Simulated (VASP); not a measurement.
Crystal: TiRh3.

```
Rh Ti
1.0
     3.82200    0.00000    0.00000
     0.00000    3.82200    0.00000
     0.00000    0.00000    3.82200
Rh Ti
3 1
Cartesian
  1.9110 1.9110 0.0000
  1.9110 0.0000 1.9110
  0.0000 1.9110 1.9110
  0.0000 0.0000 0.0000
```

Base run:

```yaml
Program: VASP 6.6.1
Functional: LDA
Potentials_or_basis: VASP PAW LDA potentials, release 64 (Rh_pv, Ti_sv)
Cutoff: 500 eV
k_mesh: 7 × 7 × 7
Occupations: fermi-dirac, width 0.05 eV
Spin: no spin polarisation
```

Its results: band gap on the k mesh zero (an odd number of electrons rules out a gap without spin polarisation); pressure -9.5 GPa.

The run is repeated on the same cell with these changes: functional from LDA to r2SCAN; potentials or basis from VASP PAW LDA potentials, release 64 (Rh_pv, Ti_sv) to VASP PAW PBE potentials, release 64 (Rh_pv, Ti_sv); cutoff from 500 eV to 550 eV. What comes out?

Band gap on the k mesh zero (an odd number of electrons rules out a gap without spin polarisation); pressure 0.9 GPa.

Caveats: the cell stands under tension (at least some runs); the PAW data sets were made with another functional, which shifts forces and pressure a little (at least some runs).

Wall time of the runs with 4 atoms in the input: LDA single point, 18 s; r2SCAN single point, 1.8 min. They ran on one MPI rank of Intel Xeon Platinum 8488C (Sapphire Rapids). Launch command: `mpirun -np 1 vasp_std > vasp.out`. Each time covers all that its run computed. The hosts were shared with other jobs, which can slow a run.
